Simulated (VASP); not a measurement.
# GaP in VASP: notebook

The runs below take GaP through single point, with PBE+D3(BJ).

Everything below comes from runs of VASP 6.6.1. Logs are shortened: lines on timing, memory, paths and dates and some standing lists are left out, and cuts for length are marked.

### Step 1. The cell of the first run

The cell holds a slab with vacuum, 4 atoms: a = 3.851 Å, b = 3.851 Å, c = 21.229 Å, α = 90.00°, β = 90.00°, γ = 120.00°.

### Step 2. Single point, PBE+D3(BJ)

Contents of INCAR:

```
PREC     = Accurate       # precision mode
ENCUT    = 400            # plane-wave cutoff, eV
EDIFF    = 1E-6           # SCF threshold, eV
ISMEAR   = 0              # smearing method
SIGMA    = 0.05           # smearing width, eV
LREAL    = False          # projectors in reciprocal space
LASPH    = True           # aspherical terms in the spheres
NELM     = 120            # most SCF steps
ALGO     = Normal         # electronic algorithm
ISIF     = 2              # what is computed and relaxed
LWAVE    = False          # write WAVECAR
LCHARG   = True           # write CHGCAR
LDIPOL   = True         
IDIPOL   = 3            
DIPOL    = 0.5 0.5 0.283
GGA      = PE             # functional
IVDW     = 12             # dispersion correction
LELF     = True           # ELF
LVHAR    = True         
LVACPOTAV= True         
NBANDS   = 26             # bands
GGA_COMPAT= False        
NELMDL   = -8
```

Contents of KPOINTS:

```
Automatic mesh
0
Gamma
  9 9 1
```

Contents of POSCAR:

```
GaP
1.0
    3.8511296032      0.0000000000      0.0000000000
   -1.9255648016      3.3351760696      0.0000000000
    0.0000000000      0.0000000000     21.2288384311
P Ga
2 2
Direct
    0.0000000000      0.0000000000      0.1884229329
    0.3333333333      0.6666666667      0.3463227147
    0.3333333333      0.6666666667      0.2254531520
    0.6666666667      0.3333333333      0.3734937480
```

Potentials or basis: VASP PAW PBE potentials, release 64 (P, Ga_d).

Started as:

```bash
> cat potpaw_PBE.64/P/POTCAR potpaw_PBE.64/Ga_d/POTCAR > POTCAR
> mpirun -np 1 vasp_std > vasp.out
```

OUTCAR:

```text
PREC = Accurate
   ENCUT = 400
   EDIFF = 1E-6
   ISMEAR = 0
   LREAL = False
   LASPH = True
   NELM = 120
   ISIF = 2
   GGA = PE
   IVDW = 12
   NELMDL = -8
 IVDW          = 12

 ion  position               nearest neighbor table
   1  0.000  0.000  0.188-   3 2.36   3 2.36   3 2.36
   2  0.333  0.667  0.346-   4 2.30   4 2.30   4 2.30   3 2.57
   3  0.333  0.667  0.225-   1 2.36   1 2.36   1 2.36   2 2.57
   4  0.667  0.333  0.373-   2 2.30   2 2.30   2 2.30

  LATTYP: Found a hexagonal cell.
 ALAT       =     3.8511296032
 C/A-ratio  =     5.5123666608

  Lattice vectors:

 A1 = (   3.8511296032,   0.0000000000,   0.0000000000)
 A2 = (  -1.9255648016,   3.3351760696,   0.0000000000)
 A3 = (   0.0000000000,   0.0000000000,  21.2288384311)

Analysis of symmetry for initial positions (statically):
=====================================================================
 Subroutine PRICEL returns:
 Original cell was already a primitive cell.

 Routine SETGRP: Setting up the symmetry group for a
 hexagonal supercell.

 Subroutine GETGRP returns: Found  6 space group operations
 (whereof  6 operations were pure point group operations)
 out of a pool of 24 trial point group operations.

The static configuration has the point symmetry C_3v.

Analysis of symmetry for dynamics (positions and initial velocities):
=====================================================================
 Subroutine PRICEL returns:
 Original cell was already a primitive cell.

 Routine SETGRP: Setting up the symmetry group for a
 hexagonal supercell.

 Subroutine GETGRP returns: Found  6 space group operations
 (whereof  6 operations were pure point group operations)
 out of a pool of 24 trial point group operations.

The dynamic configuration has the point symmetry C_3v.

 Subroutine INISYM returns: Found  6 space group operations
 (whereof  6 operations are pure point group operations),
 and found     1 'primitive' translations

----------------------------------------------------------------------------------------

                                     Primitive cell

  volume of cell :     272.6673

  direct lattice vectors                    reciprocal lattice vectors
     3.851129603  0.000000000  0.000000000     0.259664073  0.149917123  0.000000000
    -1.925564802  3.335176070  0.000000000     0.000000000  0.299834245  0.000000000
     0.000000000  0.000000000 21.228838431     0.000000000  0.000000000  0.047105733

  length of vectors
     3.851129603  3.851129603 21.228838431     0.299834245  0.299834245  0.047105733

  position of ions in fractional coordinates (direct lattice)
[... 76 lines left out ...]
   ISIF   =      2    stress and relaxation
   ISYM   =      2    0-nonsym 1-usesym 2-fastsym
   POTIM  = 0.5000    time-step for ionic-motion
   TEBEG  =    0.0;   TEEND  =   0.0 temperature during run
   PSTRESS=    0.0 pullay stress
   NELECT =      36.0000    total number of electrons
   NUPDOWN=      -1.0000    fix difference up-down
   EMIN   =  10.00;   EMAX   =-10.00  energy-range for DOS
   EFERMI =   0.00;   METHOD = LEGACY
   ISMEAR =     0;   SIGMA  =   0.05  broadening in eV -4-tet -1-fermi 0-gaus
   EFERMI_NEDOS =   21; number of points for ismear=-14 and -15
   IALGO  =     38    algorithm
   IMIX   =      4    mixing-type and parameters
     AMIX     =   0.40;   BMIX     =  1.00
     AMIX_MAG =   1.60;   BMIX_MAG =  1.00
  volume/ion in A,a.u.               =      68.17       460.01
  Fermi-wavevector in a.u.,A,eV,Ry     =   0.833613  1.575301  9.454839  0.694911
  Thomas-Fermi vector in A             =   1.946867
   LORBIT       =      0    0 simple, 1 ext, 2 COOP (PROOUT), +10 PAW based schemes
   GGA     = PE    functional components
   LHFCALC =     F    Hartree Fock is set to
   AEXX    =    0.0000 exact exchange contribution
   IVDW    =    12    specifies the selected vdW correction
   LEPSILON=     F    determine dielectric tensor
   LRPA    =     F    only Hartree local field effects (RPA)
 non-spin polarized calculation
 Gauss-broadening in eV      SIGMA  =   0.05
  energy-cutoff  :      400.00
  volume of cell :      272.67
 maximum number of plane-waves:      4977
 NGX is ok and might be reduce to    28

 number of electron      35.9999993 magnetization

 dipolmoment           0.000000      0.000000     -0.184206 electrons x Angstroem

 Free energy of the ion-electron system (eV)
  ---------------------------------------------------
  ext. energy  EPLUGINS =         0.00000000
  ---------------------------------------------------
  free energy    TOTEN  =       -16.58477164 eV

  energy without entropy =      -16.58374302  energy(sigma->0) =      -16.58425733

 E-fermi :  -1.5320     XC(G=0):  -3.6172

 val. band max:       -1.5594919218   @ k =   0.0000   0.0000   0.0000
 cond. band min:      -1.5044195816   @ k =   0.3333   0.3333   0.0000
 fundamental gap:      0.0550723402
 Fermi energy:        -1.5319558838

 k-point     1 :       0.0000    0.0000    0.0000
  band No.  band energies     occupation
      1     -17.6689      2.00000
      2     -17.5627      2.00000
      3     -17.5627      2.00000
      4     -17.4890      2.00000
      5     -17.4890      2.00000
      6     -16.0025      2.00000
[... 337 lines left out ...]
     25       4.7329      0.00000
     26       5.3457      0.00000

------------------------ aborting loop because EDIFF is reached ----------------------------------------

 Edisp (eV)   -0.82792

 E8    (eV) :    -0.3677

  FORCE on cell =-STRESS in cart. coord.  units (eV):
  Direction    XX          YY          ZZ          XY          YZ          ZX
  --------------------------------------------------------------------------------------
  -------------------------------------------------------------------------------------
  Total      -0.24991    -0.24991    -0.66089     0.00000     0.00000    -0.00000
  in kB      -1.46845    -1.46845    -3.88335     0.00000     0.00000    -0.00000
  external pressure =       -2.27 kB  Pullay stress =        0.00 kB

 VOLUME and BASIS-vectors are now :
 -----------------------------------------------------------------------------
  energy-cutoff  :      400.00
  volume of cell :      272.67
      direct lattice vectors                 reciprocal lattice vectors
     3.851129603  0.000000000  0.000000000     0.259664073  0.149917123  0.000000000
    -1.925564802  3.335176070  0.000000000     0.000000000  0.299834245  0.000000000
     0.000000000  0.000000000 21.228838431     0.000000000  0.000000000  0.047105733

 POSITION                                       TOTAL-FORCE (eV/Angst)
 -----------------------------------------------------------------------------------
      0.00000      0.00000      4.00000        -0.000000     -0.000000      0.751025
     -0.00000      2.22345      7.35203        -0.000000     -0.000000      0.015626
     -0.00000      2.22345      4.78611         0.000000     -0.000000     -0.764217
      1.92556      1.11173      7.92884         0.000000      0.000000     -0.002434
 -----------------------------------------------------------------------------------
    total drift:                               -0.000002      0.000001      0.000644

  FREE ENERGIE OF THE ION-ELECTRON SYSTEM (eV)
  ---------------------------------------------------
  free  energy   TOTEN  =       -17.4126922831 eV

  energy  without entropy=      -17.4116636678  energy(sigma->0) =      -17.41217798

 vacuum level on the upper side and lower side of the slab         1.545         4.140
```

OSZICAR:

```text
N       E                     dE             d eps       ncg     rms          rms(c)
DAV:   1     0.201176268787E+03    0.20118E+03   -0.14329E+04   680   0.109E+03
DAV:   2     0.445145986483E+01   -0.19672E+03   -0.18984E+03   756   0.261E+02
DAV:   3    -0.168243233404E+02   -0.21276E+02   -0.21084E+02   786   0.944E+01
[... 21 lines left out ...]
DAV:  25    -0.165847648380E+02   -0.78127E-05   -0.65159E-07   524   0.376E-03    0.952E-04
DAV:  26    -0.165847678581E+02   -0.30201E-05   -0.16277E-07   572   0.276E-03    0.732E-04
DAV:  27    -0.165847696398E+02   -0.17818E-05   -0.69455E-08   556   0.156E-03    0.330E-04
DAV:  28    -0.165847714701E+02   -0.18303E-05   -0.88976E-08   488   0.884E-04    0.206E-04
DAV:  29    -0.165847716368E+02   -0.16667E-06   -0.12339E-08   590   0.543E-04
   1 F= -.17412692E+02 E0= -.17412178E+02  d E =-.102862E-02
```

It took 2 min on 1 thread of Intel Xeon (Emerald Rapids), shared host; peak memory 0.34 GiB.

What came out:

```
Free energy                : -17.4127 eV
Largest force              : 0.764 eV/Å
Band gap on the k mesh     : 0.06 eV (least direct gap 0.43 eV)
Dispersion energy per atom : -0.207 eV
```

Forces in eV/Å, atoms in the order of the input:
```
P    0.000  0.000  0.751
P    0.000  0.000  0.016
Ga   0.000  0.000 -0.764
Ga   0.000  0.000 -0.002
```

Levels at points of the mesh, in eV from the valence-band top:
| k point | band 14 | band 15 | band 16 | band 17 | band 18 | band 19 | band 20 | band 21 | band 22 | band 23 |
| --- | --- | --- | --- | --- | --- | --- | --- | --- | --- | --- |
| (0.00, 0.00, 0.00) | -2.13 | -2.13 | -2.03 | 0.00 | 0.00 | 0.43 | 1.15 | 2.55 | 3.22 | 3.22 |

Caveat: semilocal functionals underestimate gaps, and a narrow one can read as zero.

### Step 3. Single point, PBE+D3(BJ)

This run uses another cell than the first one.

Contents of INCAR:

```
SYSTEM = GaP
ALGO = Normal ; DIPOL = 0.5 0.5 0.503
EDIFF = 1E-6 ; ENCUT = 400
GGA = PE ; GGA_COMPAT = .FALSE.
IDIPOL = 3 ; ISIF = 2
ISMEAR = 0 ; IVDW = 12
LASPH = .TRUE. ; LCHARG = .FALSE.
LDIPOL = .TRUE. ; LREAL = .FALSE.
LWAVE = .FALSE. ; NBANDS = 26
NELM = 120 ; NELMDL = -8
PREC = Accurate ; SIGMA = 0.05
```

Contents of KPOINTS:

```
k-points
0
G
  9 9 1
  0 0 0
```

Contents of POSCAR:

```
GaP
1.0
    3.8511296008      0.0000000000      0.0000000000
   -1.9255648004      3.3351760676      0.0000000000
    0.0000000000      0.0000000000     17.9305426897
P Ga
2 2
Direct
    0.0000000000      0.0000000000      0.3903953227
    0.3333333333      0.6666666667      0.5773405252
    0.3333333333      0.6666666667      0.4342371936
    0.6666666667      0.3333333333      0.6095096305
```

Potentials or basis: VASP PAW PBE potentials, release 64 (P, Ga_d).

Started as:

```bash
> cat potpaw_PBE.64/P/POTCAR potpaw_PBE.64/Ga_d/POTCAR > POTCAR
> mpirun -np 1 vasp_std > vasp.out
```

Run time: 92 s. Hardware: 1 thread of Intel Xeon 8481C, shared host; peak memory 0.31 GiB.

The run converged. Its results:

- Free energy: -17.4140 eV
- Largest force: 0.764 eV/Å
- Band gap on the k mesh: 0.06 eV (least direct gap 0.43 eV)
- Dispersion energy per atom: -0.207 eV

Forces in eV/Å, atoms in the order of the input:
```
P    0.000  0.000  0.750
P    0.000  0.000  0.015
Ga   0.000  0.000 -0.764
Ga   0.000  0.000  0.000
```

Levels at points of the mesh, in eV from the valence-band top:
```csv
k point,band 16,band 17,band 18,band 19,band 20,band 21
"(0.00, 0.00, 0.00)",-2.03,0.00,0.00,0.43,1.15,2.56
```

Caveat: semilocal functionals underestimate gaps, and a narrow one can read as zero.

### Step 4. Single point, PBE+D3(BJ)

This run uses another cell than the first one.

Contents of INCAR:

```
PREC     = Accurate       # precision mode
ENCUT    = 400            # plane-wave cutoff, eV
EDIFF    = 1E-6           # SCF threshold, eV
ISMEAR   = 0              # smearing method
SIGMA    = 0.05           # smearing width, eV
LREAL    = False          # projectors in reciprocal space
LASPH    = True           # aspherical terms in the spheres
NELM     = 120            # most SCF steps
ALGO     = Normal         # electronic algorithm
ISIF     = 2              # what is computed and relaxed
LWAVE    = False          # write WAVECAR
LCHARG   = True           # write CHGCAR
LDIPOL   = True         
IDIPOL   = 3            
DIPOL    = 0.5 0.5 0.282
GGA      = PE             # functional
IVDW     = 12             # dispersion correction
LELF     = True           # ELF
LVHAR    = True         
LVACPOTAV= True         
NBANDS   = 26             # bands
GGA_COMPAT= False        
NELMDL   = -8
```

Contents of KPOINTS:

```
Automatic mesh
0
Gamma
  9 9 1
```

Contents of POSCAR:

```
GaP
1.0
    3.8511296008      0.0000000000      0.0000000000
   -1.9255648004      3.3351760676      0.0000000000
    0.0000000000      0.0000000000     21.3288384494
P Ga
2 2
Direct
    0.0000000000      0.0000000000      0.1875395141
    0.3333333333      0.6666666667      0.3446989836
    0.3333333333      0.6666666667      0.2243961175
    0.6666666667      0.3333333333      0.3717426276
```

Started as:

```bash
> cat potpaw_PBE.64/P/POTCAR potpaw_PBE.64/Ga_d/POTCAR > POTCAR
> mpirun -np 1 vasp_std > vasp.out
```

It took 1.8 min on 1 thread of Intel Xeon 8481C, shared host; peak memory 0.34 GiB.

Results (log left out):

* Free energy: -17.4127 eV
* Largest force: 0.765 eV/Å
* Band gap on the k mesh: 0.05 eV (least direct gap 0.43 eV)
* Dispersion energy per atom: -0.207 eV

Forces in eV/Å, atoms in the order of the input:
```
P    0.000  0.000  0.751
P    0.000  0.000  0.016
Ga   0.000  0.000 -0.765
Ga   0.000  0.000 -0.001
```

Levels at points of the mesh, in eV from the valence-band top:
```
           k point  band 15  band 16  band 17  band 18  band 19  band 20  band 21  band 22
(0.00, 0.00, 0.00)    -2.13    -2.03     0.00     0.00     0.43     1.15     2.55     3.22
```

Caveat: semilocal functionals underestimate gaps, and a narrow one can read as zero.

### Step 5. Summary

| cell | gap on the mesh (eV) | largest force (eV/Å) |
| --- | --- | --- |
| a = 3.851, b = 3.851, c = 21.229 Å, angles 90.0, 90.0, 120.0°, 4 atoms | 0.06 | 0.76 |
| a = 3.851, b = 3.851, c = 17.931 Å, angles 90.0, 90.0, 120.0°, 4 atoms | 0.06 | 0.76 |
| a = 3.851, b = 3.851, c = 21.329 Å, angles 90.0, 90.0, 120.0°, 4 atoms | 0.05 | 0.77 |

Alike in all rows: task single point; level PBE+D3(BJ); potentials or basis VASP PAW PBE potentials, release 64 (P, Ga_d); no spin polarisation; k mesh 9 × 9 × 1; cutoff (eV) 400; smearing gaussian 0.05 eV.

Caveats: semilocal functionals underestimate gaps, and a narrow one can read as zero.

Total energies depend on the potentials used, so only differences within one code and one set of settings carry meaning.
